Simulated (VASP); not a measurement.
# GeMo2 (P6/mmm) in VASP: single point with PBE

Aim: the single point of GeMo2 with PBE.

All numbers are computed with VASP 6.6.1; they aren't measurements. Logs are shortened: lines on timing, memory, paths and dates and some standing lists are left out, and cuts for length are marked.

**1. The cell of the first run**

The structure is hexagonal, space group P6/mmm (No. 191). Conventional cell: a = 4.466 Å, b = 4.466 Å, c = 2.790 Å, α = 90.00°, β = 90.00°, γ = 120.00°. Ge (site symmetry 6/mmm) has 2 Ge at 2.79 Å and 12 Mo at 2.93 Å within 3.7 Å. Mo (site symmetry -6m2) has 5 Mo at 2.58 to 2.79 Å and 6 Ge at 2.93 Å within 3.4 Å.

The cell was generated, and may not be a known phase.

**2. Single point, PBE, collinear spin**

File INCAR:

```
ALGO     = Normal         # electronic algorithm
EDIFF    = 1E-6           # SCF threshold, eV
ENCUT    = 500            # plane-wave cutoff, eV
GGA      = PE             # functional
GGA_COMPAT= False        
ISIF     = 2              # what is computed and relaxed
ISMEAR   = 0              # smearing method
ISPIN    = 2              # spin polarisation
LASPH    = True           # aspherical terms in the spheres
LCHARG   = False          # write CHGCAR
LMAXMIX  = 4              # l up to which the mixer works
LORBIT   = 11             # projections on sites
LREAL    = False          # projectors in reciprocal space
LWAVE    = False          # write WAVECAR
MAGMOM   = 0 1 1          # initial moments
NBANDS   = 32             # bands
NELM     = 200            # most SCF steps
PREC     = Accurate       # precision mode
SIGMA    = 0.1            # smearing width, eV
```

File KPOINTS:

```
k-points
0
Gamma
  6 6 6
```

File POSCAR:

```
GeMo2
1.0
    4.4661089595      0.0000000000      0.0000000000
   -2.2330544797      3.8677638150      0.0000000000
    0.0000000000      0.0000000000      2.7902377223
Ge Mo
1 2
Direct
    0.0000000000      0.0000000000      0.0000000000
    0.3333333333      0.6666666667      0.5000000000
    0.6666666667      0.3333333333      0.5000000000
```

Potentials or basis: VASP PAW PBE potentials, release 64 (Ge_d, Mo_sv).

Command:

```
> cat potpaw_PBE.64/Ge_d/POTCAR potpaw_PBE.64/Mo_sv/POTCAR > POTCAR
> mpirun -np 1 vasp_std > vasp.out
```

OUTCAR:

```text
EDIFF = 1E-6
   ENCUT = 500
   GGA = PE
   ISIF = 2
   ISMEAR = 0
   ISPIN = 2
   LASPH = True
   LORBIT = 11
   LREAL = False
   NELM = 200
   PREC = Accurate

 ion  position               nearest neighbor table
   1  0.000  0.000  0.000-   2 2.93   3 2.93   2 2.93   3 2.93   2 2.93   2 2.93   3 2.93   3 2.93
                             3 2.93   3 2.93   2 2.93   2 2.93
   2  0.333  0.667  0.500-   3 2.58   3 2.58   3 2.58   1 2.93   1 2.93   1 2.93   1 2.93   1 2.93
                             1 2.93
   3  0.667  0.333  0.500-   2 2.58   2 2.58   2 2.58   1 2.93   1 2.93   1 2.93   1 2.93   1 2.93
                             1 2.93

  LATTYP: Found a hexagonal cell.
 ALAT       =     4.4661089595
 C/A-ratio  =     0.6247580943

  Lattice vectors:

 A1 = (   4.4661089595,   0.0000000000,   0.0000000000)
 A2 = (  -2.2330544797,   3.8677638150,   0.0000000000)
 A3 = (   0.0000000000,   0.0000000000,   2.7902377223)

Analysis of symmetry for initial positions (statically):
=====================================================================
 Subroutine PRICEL returns:
 Original cell was already a primitive cell.

 Routine SETGRP: Setting up the symmetry group for a
 hexagonal supercell.

 Subroutine GETGRP returns: Found 24 space group operations
 (whereof 24 operations were pure point group operations)
 out of a pool of 24 trial point group operations.

The static configuration has the point symmetry D_6h.

Analysis of symmetry for dynamics (positions and initial velocities):
=====================================================================
 Subroutine PRICEL returns:
 Original cell was already a primitive cell.

 Routine SETGRP: Setting up the symmetry group for a
 hexagonal supercell.

 Subroutine GETGRP returns: Found 24 space group operations
 (whereof 24 operations were pure point group operations)
 out of a pool of 24 trial point group operations.

The dynamic configuration has the point symmetry D_6h.

Analysis of structural, dynamic, and magnetic symmetry:
=====================================================================
 Subroutine PRICEL returns:
 Original cell was already a primitive cell.

 Routine SETGRP: Setting up the symmetry group for a
 hexagonal supercell.

 Subroutine GETGRP returns: Found 24 space group operations
 (whereof 24 operations were pure point group operations)
 out of a pool of 24 trial point group operations.

The overall configuration has the point symmetry D_6h.

 Subroutine INISYM returns: Found 24 space group operations
 (whereof 24 operations are pure point group operations),
 and found     1 'primitive' translations

----------------------------------------------------------------------------------------

                                     Primitive cell

  volume of cell :      48.1982

  direct lattice vectors                    reciprocal lattice vectors
     4.466108959  0.000000000  0.000000000     0.223908554  0.129273664  0.000000000
    -2.233054480  3.867763815  0.000000000     0.000000000  0.258547328  0.000000000
     0.000000000  0.000000000  2.790237722     0.000000000  0.000000000  0.358392402

  length of vectors
     4.466108959  4.466108959  2.790237722     0.258547328  0.258547328  0.358392402

  position of ions in fractional coordinates (direct lattice)
     0.000000000  0.000000000  0.000000000
     0.333333333  0.666666667  0.500000000
     0.666666667  0.333333333  0.500000000

  ion indices of the primitive-cell ions
   primitive index   ion index
                 1           1
                 2           2
                 3           3

----------------------------------------------------------------------------------------

 KPOINTS: k-points

Automatic generation of k-mesh.
 Grid dimensions read from file:
 generate k-points for:    6    6    6

 Generating k-lattice:

  Cartesian coordinates                     Fractional coordinates (reciprocal lattice)
     0.037318092  0.021545611  0.000000000     0.166666667  0.000000000  0.000000000
     0.000000000  0.043091221  0.000000000     0.000000000  0.166666667  0.000000000
     0.000000000  0.000000000  0.059732067     0.000000000  0.000000000  0.166666667

  Length of vectors
     0.043091221  0.043091221  0.059732067

  Shift w.r.t. Gamma in fractional coordinates (k-lattice)
     0.000000000  0.000000000  0.000000000

 Subroutine IBZKPT returns following result:
 ===========================================

 Found     28 irreducible k-points:

 Following reciprocal coordinates:
            Coordinates               Weight
  0.000000  0.000000  0.000000      1.000000
  0.166667  0.000000  0.000000      6.000000
  0.333333  0.000000  0.000000      6.000000
  0.500000  0.000000  0.000000      3.000000
  0.166667  0.166667  0.000000      6.000000
  0.333333  0.166667  0.000000     12.000000
[... 16 lines left out ...]
  0.166667  0.000000  0.500000      6.000000
  0.333333  0.000000  0.500000      6.000000
 [... further k-points ...]
   k-points           NKPTS =     28   k-points in BZ     NKDIM =     28   number of bands    NBANDS=     32
   number of dos      NEDOS =    301   number of ions     NIONS =      3
   total plane-waves  NPLWV =  25920
   dimension x,y,z NGX =    36 NGY =   36 NGZ =   20
   dimension x,y,z NGXF=    72 NGYF=   72 NGZF=   40
   ions per type =               1   2
   NGX,Y,Z   is equivalent  to a cutoff of  13.40, 13.40, 11.92 a.u.
   NGXF,Y,Z  is equivalent  to a cutoff of  26.80, 26.80, 23.83 a.u.
 SYSTEM =  unknown system
   PREC   = accura    normal or accurate (medium, high low for compatibility)
   ISTART =      0    job   : 0-new  1-cont  2-samecut
   ICHARG =      2    charge: 1-file 2-atom 10-const
   ISPIN  =      2    spin polarized calculation?
   LNONCOLLINEAR =      F non collinear calculations
   LSORBIT =      F    spin-orbit coupling
   LASPH  =      T    aspherical Exc in radial PAW
   ENCUT  =  500.0 eV  36.75 Ry    6.06 a.u.   8.14  8.14  5.09*2*pi/ulx,y,z
   NELM   =    200;   NELMIN=  2; NELMDL= -5     # of ELM steps
   EDIFF  = 0.1E-05   stopping-criterion for ELM
   LREAL  =      F    real-space projection
   EDIFFG = 0.1E-04   stopping-criterion for IOM
   NSW    =      0    number of steps for IOM
   IBRION =     -1    ionic relax: 0-MD 1-quasi-New 2-CG
   NFREE  =      0    steps in history (QN), initial steepest desc. (CG)
   ISIF   =      2    stress and relaxation
   ISYM   =      2    0-nonsym 1-usesym 2-fastsym
   POTIM  = 0.5000    time-step for ionic-motion
   TEBEG  =    0.0;   TEEND  =   0.0 temperature during run
   PSTRESS=    0.0 pullay stress
   NELECT =      42.0000    total number of electrons
   NUPDOWN=      -1.0000    fix difference up-down
   EMIN   =  10.00;   EMAX   =-10.00  energy-range for DOS
   EFERMI =   0.00;   METHOD = LEGACY
   ISMEAR =     0;   SIGMA  =   0.10  broadening in eV -4-tet -1-fermi 0-gaus
   EFERMI_NEDOS =   21; number of points for ismear=-14 and -15
   IALGO  =     38    algorithm
   IMIX   =      4    mixing-type and parameters
     AMIX     =   0.40;   BMIX     =  1.00
     AMIX_MAG =   1.60;   BMIX_MAG =  1.00
  volume/ion in A,a.u.               =      16.07       108.42
  Fermi-wavevector in a.u.,A,eV,Ry     =   1.563680  2.954926 33.267522  2.445094
  Thomas-Fermi vector in A             =   2.666415
   LORBIT       =     11    0 simple, 1 ext, 2 COOP (PROOUT), +10 PAW based schemes
   GGA     = PE    functional components
   LHFCALC =     F    Hartree Fock is set to
   AEXX    =    0.0000 exact exchange contribution
   IVDW    =     0    specifies the selected vdW correction
   LEPSILON=     F    determine dielectric tensor
   LRPA    =     F    only Hartree local field effects (RPA)
 spin polarized calculation
 Gauss-broadening in eV      SIGMA  =   0.10
  energy-cutoff  :      500.00
  volume of cell :       48.20
 maximum number of plane-waves:      1242
 NGX is ok and might be reduce to    36

 number of electron      42.0000023 magnetization      -0.0439494

 number of electron      42.0000023 magnetization       0.0005201

 Free energy of the ion-electron system (eV)
  ---------------------------------------------------
  ext. energy  EPLUGINS =         0.00000000
  ---------------------------------------------------
  free energy    TOTEN  =       -24.88848971 eV

  energy without entropy =      -24.87606351  energy(sigma->0) =      -24.88227661

 E-fermi :  11.2617     XC(G=0): -12.8164

 val. band max:       11.2114381753   @ k =   0.1667   0.1667   0.3333
 cond. band min:      11.2822399019   @ k =   0.1667   0.1667   0.5000
 fundamental gap:      0.0708017267
 Fermi energy:        11.2617201638

 spin component 1

 k-point     1 :       0.0000    0.0000    0.0000
  band No.  band energies     occupation
      1     -49.7979      1.00000
      2     -49.4775      1.00000
      3     -24.2766      1.00000
      4     -24.2766      1.00000
      5     -23.5665      1.00000
      6     -23.3284      1.00000
[... 24 lines left out ...]
     31      22.1311      0.00000
     32      23.7532      0.00000

 k-point     2 :       0.1667    0.0000    0.0000
  band No.  band energies     occupation
      1     -49.7794      1.00000
      2     -49.4969      1.00000
      3     -24.3016      1.00000
      4     -24.2294      1.00000
      5     -23.5526      1.00000
      6     -23.3426      1.00000
[... 24 lines left out ...]
     31      22.5556      0.00000
     32      23.2969      0.00000
[... 733 lines left out ...]
     31      19.9375      0.00000
     32      20.5869      0.00000

 k-point    24 :       0.3333    0.0000    0.5000
  band No.  band energies     occupation
      1     -49.6398      1.00000
      2     -49.4589      1.00000
      3     -24.3302      1.00000
      4     -24.2373      1.00000
      5     -24.1398      1.00000
      6     -24.0111      1.00000
[... 24 lines left out ...]
     31      20.4096      0.00000
     32      21.1486      0.00000

 [... further k-points ...]

 spin component 2

 k-point     1 :       0.0000    0.0000    0.0000
  band No.  band energies     occupation
      1     -49.7976      1.00000
      2     -49.4773      1.00000
      3     -24.2764      1.00000
      4     -24.2764      1.00000
      5     -23.5662      1.00000
      6     -23.3282      1.00000
[... 24 lines left out ...]
     31      22.1311      0.00000
     32      23.7533      0.00000

 k-point     2 :       0.1667    0.0000    0.0000
  band No.  band energies     occupation
      1     -49.7791      1.00000
      2     -49.4966      1.00000
      3     -24.3014      1.00000
      4     -24.2292      1.00000
      5     -23.5524      1.00000
      6     -23.3424      1.00000
[... 24 lines left out ...]
     31      22.5556      0.00000
     32      23.2970      0.00000
[... 733 lines left out ...]
     31      19.9376      0.00000
     32      20.5870      0.00000

 k-point    24 :       0.3333    0.0000    0.5000
  band No.  band energies     occupation
      1     -49.6396      1.00000
      2     -49.4587      1.00000
      3     -24.3300      1.00000
      4     -24.2371      1.00000
      5     -24.1396      1.00000
      6     -24.0109      1.00000
[... 24 lines left out ...]
     31      20.4096      0.00000
     32      21.1486      0.00000

 [... further k-points ...]
[... 5 lines left out ...]
  --------------------------------------------------------------------------------------
  -------------------------------------------------------------------------------------
  Total        0.2415170      0.2415170      0.1096074      0.0000000      0.0000000      0.0000000
  in kB        8.0283771      8.0283771      3.6435116      0.0000000      0.0000000      0.0000000
  external PRESSURE =       6.5667553 kB  Pullay stress =       0.0000000 kB

 VOLUME and BASIS-vectors are now :
 -----------------------------------------------------------------------------
  energy-cutoff  :      500.00
  volume of cell :       48.20
      direct lattice vectors                 reciprocal lattice vectors
     4.466108959  0.000000000  0.000000000     0.223908554  0.129273664  0.000000000
    -2.233054480  3.867763815  0.000000000     0.000000000  0.258547328  0.000000000
     0.000000000  0.000000000  2.790237722     0.000000000  0.000000000  0.358392402

 POSITION                                       TOTAL-FORCE (eV/Angst)
 -----------------------------------------------------------------------------------
      0.00000      0.00000      0.00000        -0.000000      0.000000     -0.000000
     -0.00000      2.57851      1.39512        -0.000000      0.000000      0.000000
      2.23305      1.28925      1.39512         0.000000     -0.000000     -0.000000
 -----------------------------------------------------------------------------------
    total drift:                                0.000000     -0.000000     -0.000000

  FREE ENERGIE OF THE ION-ELECTRON SYSTEM (eV)
  ---------------------------------------------------
  free  energy   TOTEN  =       -24.8884897118 eV

  energy  without entropy=      -24.8760635061  energy(sigma->0) =      -24.88227661

 total charge

# of ion       s       p       d       tot
------------------------------------------
    1        1.105   1.142  10.069  12.315
    2        2.333   6.132   4.137  12.602
    3        2.333   6.132   4.137  12.602
--------------------------------------------------
tot          5.772  13.406  18.342  37.519

 magnetization (x)

# of ion       s       p       d       tot
------------------------------------------
    1       -0.000  -0.000  -0.000  -0.000
    2       -0.000   0.000   0.000   0.000
    3       -0.000   0.000   0.000   0.000
--------------------------------------------------
tot         -0.000  -0.000   0.000   0.000
```

It took 54 s on 1 thread of Intel Xeon (Emerald Rapids), shared host; peak memory 0.22 GiB.

What came out:

* Free energy: -24.8885 eV
* Pressure: 0.7 GPa
* Band gap on the k mesh: zero (filled and empty bands overlap)
* Net moment: 0.00 μB per cell
* Valence electrons inside the program's atomic spheres: Ge 12.31; Mo 12.60

Stress tensor (GPa, compression positive):
```
0.80 0.00 0.00
0.00 0.80 0.00
0.00 0.00 0.36
```

Caveat: the k points lie up to 0.38 Å⁻¹ apart, too coarse for converged energies and pressures of a metal.

The gap in the log of VASP goes by the Fermi energy; the results here count the filled bands.